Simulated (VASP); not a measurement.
# Mg (Im-3m) in VASP: single point with PBE+D3(BJ)

Aim: the single point of Mg with PBE+D3(BJ).

All numbers are computed with VASP 6.6.1; they aren't measurements. Logs are shortened: lines on timing, memory, paths and dates and some standing lists are left out, and cuts for length are marked.

**1. The cell of the first run**

Symmetry: Im-3m, No. 229, cubic system. Conventional cell: a = 3.546 Å, b = 3.546 Å, c = 3.546 Å, α = 90.00°, β = 90.00°, γ = 90.00°. Mg (site symmetry m-3m) has 14 Mg at 3.07 to 3.55 Å within 4.0 Å.

This isn't the form of Mg at room conditions, which is hcp.

**2. Single point, PBE+D3(BJ)**

Contents of INCAR:

```
  PREC = Accurate
  ENCUT = 600
  EDIFF = 1E-6
  ISMEAR = 1
  SIGMA = 0.2
  LREAL = F
  LASPH = T
  NELM = 120
  ALGO = Normal
  ISIF = 2
  LWAVE = F
  LCHARG = F
  GGA = PE
  IVDW = 12
  NBANDS = 9
  GGA_COMPAT = F
```

Contents of KPOINTS:

```
Automatic mesh
0
Gamma
  8 8 8
```

Contents of POSCAR:

```
Mg
1.0
    3.5455289900      0.0000000000      0.0000000000
    0.0000000000      3.5455289900      0.0000000000
    0.0000000000      0.0000000000      3.5455289900
Mg
2
Direct
    0.0000000000      0.0000000000      0.0000000000
    0.5000000000      0.5000000000      0.5000000000
```

Potentials or basis: VASP PAW PBE potentials, release 64 (Mg).

On the command line:

```console
> cat potpaw_PBE.64/Mg/POTCAR > POTCAR
> mpirun -np 1 vasp_std > vasp.out
```

OUTCAR:

```text
PREC = Accurate
   ENCUT = 600
   EDIFF = 1E-6
   ISMEAR = 1
   LREAL = F
   LASPH = T
   NELM = 120
   ISIF = 2
   GGA = PE
   IVDW = 12
 IVDW          = 12

 ion  position               nearest neighbor table
   1  0.000  0.000  0.000-   2 3.07   2 3.07   2 3.07   2 3.07   2 3.07   2 3.07   2 3.07   2 3.07

   2  0.500  0.500  0.500-   1 3.07   1 3.07   1 3.07   1 3.07   1 3.07   1 3.07   1 3.07   1 3.07

  LATTYP: Found a simple cubic cell.
 ALAT       =     3.5455289900

  Lattice vectors:

 A1 = (   3.5455289900,   0.0000000000,   0.0000000000)
 A2 = (   0.0000000000,   3.5455289900,   0.0000000000)
 A3 = (   0.0000000000,   0.0000000000,   3.5455289900)

Analysis of symmetry for initial positions (statically):
=====================================================================
 Subroutine PRICEL returns following result:

  LATTYP: Found a body centered cubic cell.
 ALAT       =     3.5455289900

  Lattice vectors:

 A1 = (   1.7727644950,   1.7727644950,  -1.7727644950)
 A2 = (  -1.7727644950,   1.7727644950,   1.7727644950)
 A3 = (   1.7727644950,  -1.7727644950,   1.7727644950)

   2 primitive cells build up your supercell.

 Routine SETGRP: Setting up the symmetry group for a
 simple cubic supercell.

 Subroutine GETGRP returns: Found 48 space group operations
 (whereof 48 operations were pure point group operations)
 out of a pool of 48 trial point group operations.

The static configuration has the point symmetry O_h .

Analysis of symmetry for dynamics (positions and initial velocities):
=====================================================================
 Subroutine PRICEL returns following result:

  LATTYP: Found a body centered cubic cell.
 ALAT       =     3.5455289900

  Lattice vectors:

 A1 = (   1.7727644950,   1.7727644950,  -1.7727644950)
 A2 = (  -1.7727644950,   1.7727644950,   1.7727644950)
 A3 = (   1.7727644950,  -1.7727644950,   1.7727644950)

   2 primitive cells build up your supercell.

 Routine SETGRP: Setting up the symmetry group for a
 simple cubic supercell.

 Subroutine GETGRP returns: Found 48 space group operations
 (whereof 48 operations were pure point group operations)
 out of a pool of 48 trial point group operations.

The dynamic configuration has the point symmetry O_h .

 Subroutine INISYM returns: Found 48 space group operations
 (whereof 48 operations are pure point group operations),
 and found     2 'primitive' translations

----------------------------------------------------------------------------------------

                                     Primitive cell

  volume of cell :      22.2850

  direct lattice vectors                    reciprocal lattice vectors
     1.772764495  1.772764495 -1.772764495     0.282045360  0.282045360  0.000000000
    -1.772764495  1.772764495  1.772764495    -0.000000000  0.282045360  0.282045360
     1.772764495 -1.772764495  1.772764495     0.282045360  0.000000000  0.282045360

  length of vectors
     3.070518175  3.070518175  3.070518175     0.398872373  0.398872373  0.398872373

  position of ions in fractional coordinates (direct lattice)
     0.000000000  0.000000000  0.000000000

  ion indices of the primitive-cell ions
   primitive index   ion index
                 1           1

----------------------------------------------------------------------------------------

 KPOINTS: Automatic mesh

Automatic generation of k-mesh.
 Grid dimensions read from file:
 generate k-points for:    8    8    8

 Generating k-lattice:

  Cartesian coordinates                     Fractional coordinates (reciprocal lattice)
     0.035255670  0.000000000  0.000000000     0.125000000  0.000000000  0.000000000
     0.000000000  0.035255670  0.000000000     0.000000000  0.125000000  0.000000000
     0.000000000  0.000000000  0.035255670     0.000000000  0.000000000  0.125000000

  Length of vectors
     0.035255670  0.035255670  0.035255670

  Shift w.r.t. Gamma in fractional coordinates (k-lattice)
     0.000000000  0.000000000  0.000000000

 Subroutine IBZKPT returns following result:
 ===========================================

 Found     35 irreducible k-points:

 Following reciprocal coordinates:
            Coordinates               Weight
  0.000000  0.000000  0.000000      1.000000
  0.125000  0.000000  0.000000      6.000000
  0.250000  0.000000  0.000000      6.000000
  0.375000  0.000000  0.000000      6.000000
  0.500000  0.000000  0.000000      3.000000
  0.125000  0.125000  0.000000     12.000000
[... 16 lines left out ...]
  0.375000  0.375000  0.125000     24.000000
  0.500000  0.375000  0.125000     24.000000
 [... further k-points ...]
   k-points           NKPTS =     35   k-points in BZ     NKDIM =     35   number of bands    NBANDS=      9
   number of dos      NEDOS =    301   number of ions     NIONS =      2
   total plane-waves  NPLWV =  21952
   dimension x,y,z NGX =    28 NGY =   28 NGZ =   28
   dimension x,y,z NGXF=    56 NGYF=   56 NGZF=   56
   ions per type =               2
   NGX,Y,Z   is equivalent  to a cutoff of  13.13, 13.13, 13.13 a.u.
   NGXF,Y,Z  is equivalent  to a cutoff of  26.26, 26.26, 26.26 a.u.
 SYSTEM =  unknown system
   PREC   = accura    normal or accurate (medium, high low for compatibility)
   ISTART =      0    job   : 0-new  1-cont  2-samecut
   ICHARG =      2    charge: 1-file 2-atom 10-const
   ISPIN  =      1    spin polarized calculation?
   LNONCOLLINEAR =      F non collinear calculations
   LSORBIT =      F    spin-orbit coupling
   LASPH  =      T    aspherical Exc in radial PAW
   ENCUT  =  600.0 eV  44.10 Ry    6.64 a.u.   7.08  7.08  7.08*2*pi/ulx,y,z
   NELM   =    120;   NELMIN=  2; NELMDL= -5     # of ELM steps
   EDIFF  = 0.1E-05   stopping-criterion for ELM
   LREAL  =      F    real-space projection
   EDIFFG = 0.1E-04   stopping-criterion for IOM
   NSW    =      0    number of steps for IOM
   IBRION =     -1    ionic relax: 0-MD 1-quasi-New 2-CG
   NFREE  =      0    steps in history (QN), initial steepest desc. (CG)
   ISIF   =      2    stress and relaxation
   ISYM   =      2    0-nonsym 1-usesym 2-fastsym
   POTIM  = 0.5000    time-step for ionic-motion
   TEBEG  =    0.0;   TEEND  =   0.0 temperature during run
   PSTRESS=    0.0 pullay stress
   NELECT =       4.0000    total number of electrons
   NUPDOWN=      -1.0000    fix difference up-down
   EMIN   =  10.00;   EMAX   =-10.00  energy-range for DOS
   EFERMI =   0.00;   METHOD = LEGACY
   ISMEAR =     1;   SIGMA  =   0.20  broadening in eV -4-tet -1-fermi 0-gaus
   EFERMI_NEDOS =   21; number of points for ismear=-14 and -15
   IALGO  =     38    algorithm
   IMIX   =      4    mixing-type and parameters
     AMIX     =   0.40;   BMIX     =  1.00
     AMIX_MAG =   1.60;   BMIX_MAG =  1.00
  volume/ion in A,a.u.               =      22.29       150.39
  Fermi-wavevector in a.u.,A,eV,Ry     =   0.732960  1.385094  7.309469  0.537231
  Thomas-Fermi vector in A             =   1.825552
   LORBIT       =      0    0 simple, 1 ext, 2 COOP (PROOUT), +10 PAW based schemes
   GGA     = PE    functional components
   LHFCALC =     F    Hartree Fock is set to
   AEXX    =    0.0000 exact exchange contribution
   IVDW    =    12    specifies the selected vdW correction
   LEPSILON=     F    determine dielectric tensor
   LRPA    =     F    only Hartree local field effects (RPA)
 non-spin polarized calculation
 Methfessel and Paxton  Order N= 1 SIGMA  =   0.20
  energy-cutoff  :      600.00
  volume of cell :       44.57
 maximum number of plane-waves:      1504
   NGX = 15   NGY = 15   NGZ = 15

 number of electron       4.0000000 magnetization

 Free energy of the ion-electron system (eV)
  ---------------------------------------------------
  ext. energy  EPLUGINS =         0.00000000
  ---------------------------------------------------
  free energy    TOTEN  =        -2.94875699 eV

  energy without entropy =       -2.94828232  energy(sigma->0) =       -2.94859877

 E-fermi :   2.7848     XC(G=0):  -8.5869

 val. band max:        2.6468577249   @ k =   0.2500   0.2500   0.0000
 cond. band min:       2.8113741726   @ k =   0.5000   0.5000   0.3750
 fundamental gap:      0.1645164478
 Fermi energy:         2.7847923792

 k-point     1 :       0.0000    0.0000    0.0000
  band No.  band energies     occupation
      1      -4.2667      2.00000
      2       6.7511     -0.00000
      3       6.7511     -0.00000
      4       6.7511     -0.00000
      5       6.8203      0.00000
      6       6.8203      0.00000
      7      10.6300      0.00000
      8      16.0252      0.00000
      9      16.0252      0.00000

 k-point     2 :       0.1250    0.0000    0.0000
  band No.  band energies     occupation
      1      -4.0792      2.00000
      2       4.4545     -0.00000
      3       6.9109      0.00000
      4       6.9109      0.00000
      5       7.0060      0.00000
      6       8.6912      0.00000
      7      11.5390      0.00000
      8      14.5577      0.00000
      9      14.5577      0.00000

 k-point     3 :       0.2500    0.0000    0.0000
  band No.  band energies     occupation
      1      -3.5188      2.00000
      2       2.2487      2.00100
      3       7.3911      0.00000
      4       7.3911      0.00000
      5       7.5630      0.00000
      6       9.8086      0.00000
      7      12.5463      0.00000
      8      12.5463      0.00000
      9      13.4848      0.00000
[... 229 lines left out ...]
 k-point    23 :       0.3750    0.3750    0.1250
  band No.  band energies     occupation
      1      -0.7684      2.00000
      2       1.7896      2.00000
      3       2.4380      2.03420
      4       4.9349     -0.00000
      5       7.7705      0.00000
      6       9.9852      0.00000
      7      11.0934      0.00000
      8      13.1900      0.00000
      9      13.5680      0.00000

 k-point    24 :       0.5000    0.3750    0.1250
  band No.  band energies     occupation
      1       0.4778      2.00000
      2       0.4778      2.00000
      3       3.3844     -0.00019
      4       3.3844     -0.00019
      5       8.9071      0.00000
      6       8.9071      0.00000
      7      11.8298      0.00000
      8      11.8298      0.00000
      9      14.6590      0.00000

 [... further k-points ...]

------------------------ aborting loop because EDIFF is reached ----------------------------------------

 Edisp (eV)   -0.58421

 E8    (eV) :    -0.2561

  FORCE on cell =-STRESS in cart. coord.  units (eV):
  Direction    XX          YY          ZZ          XY          YZ          ZX
  --------------------------------------------------------------------------------------
  -------------------------------------------------------------------------------------
  Total      -0.31799    -0.31799    -0.31799     0.00000     0.00000    -0.00000
  in kB     -11.43073   -11.43073   -11.43073     0.00000     0.00000    -0.00000
  external pressure =      -11.43 kB  Pullay stress =        0.00 kB

 VOLUME and BASIS-vectors are now :
 -----------------------------------------------------------------------------
  energy-cutoff  :      600.00
  volume of cell :       44.57
      direct lattice vectors                 reciprocal lattice vectors
     3.545528990  0.000000000  0.000000000     0.282045360  0.000000000  0.000000000
     0.000000000  3.545528990  0.000000000     0.000000000  0.282045360  0.000000000
     0.000000000  0.000000000  3.545528990     0.000000000  0.000000000  0.282045360

 POSITION                                       TOTAL-FORCE (eV/Angst)
 -----------------------------------------------------------------------------------
      0.00000      0.00000      0.00000        -0.000000     -0.000000     -0.000000
      1.77276      1.77276      1.77276         0.000000      0.000000      0.000000
 -----------------------------------------------------------------------------------
    total drift:                               -0.000000     -0.000000     -0.000000

  FREE ENERGIE OF THE ION-ELECTRON SYSTEM (eV)
  ---------------------------------------------------
  free  energy   TOTEN  =        -3.5329700644 eV

  energy  without entropy=       -3.5324954033  energy(sigma->0) =       -3.53281184
```

Run time: 12 s. Hardware: 1 thread of Intel Xeon 8259CL, shared host; peak memory 0.17 GiB.

Results:

```yaml
Free_energy: -3.5330 eV
Pressure: -1.1 GPa
Band_gap_on_the_k_mesh: zero (bands 2 and 3 overlap by 4.85 eV)
Dispersion_energy_per_atom: -0.292 eV
```

Levels at points of the mesh, in eV from the Fermi level:
```csv
k point,band 1,band 2,band 3,band 4,band 5,band 6,band 7
"(0.00, 0.00, 0.00)",-7.05,3.97,3.97,3.97,4.04,4.04,7.85
"(0.50, 0.00, 0.00)",-4.09,-4.09,6.54,6.54,6.54,6.54,7.00
"(0.50, 0.50, 0.00)",-1.51,-1.51,-0.88,-0.88,8.76,8.76,9.58
"(0.50, 0.50, 0.50)",1.22,1.22,1.22,1.22,1.22,1.22,3.22
```

The gap in the log of VASP goes by the Fermi energy; the results here count the filled bands.